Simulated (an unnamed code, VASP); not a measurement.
**One calculation of C, two programs**

```
CELL_PARAMETERS angstrom
1.48044 -3.65144 0.00000
1.48044 3.65144 0.00000
0.00000 0.00000 5.48422
ATOMIC_POSITIONS crystal
C 0.50000 0.00000 0.13537
C 0.00000 0.50000 0.86463
C 0.00000 0.50000 0.13537
C 0.50000 0.00000 0.86463
C 0.00000 0.00000 0.00000
```

Alike in both runs: functional PBE; k mesh 14 × 14 × 8; occupations gaussian, width 0.1 eV; no spin polarisation.

The unnamed code relaxed the structure, and its values are those at the end. VASP's run is a single point on that final structure, the one shown.

|  | VASP | unnamed code |
| --- | --- | --- |
| version | VASP 6.6.1 | unnamed code |
| potentials or method | VASP PAW PBE potentials, release 64 (C) | scalar-relativistic, plane waves, PAW |
| plane-wave cutoff (eV) | 520 | 420 |
| valence electrons in the cell | 20 | 20 |

|  | VASP | unnamed code | unnamed code less VASP |
| --- | --- | --- | --- |
| gap on the k mesh at the Fermi level (eV) | none | none | - |
| pressure (GPa) | 0.4 | 0.0 | -0.35 |
| rms of the force components (eV/Å) | 0.042 | 0.001 | -0.0413 |

A gap of «none» marks a metal or a gap that the smearing closes.
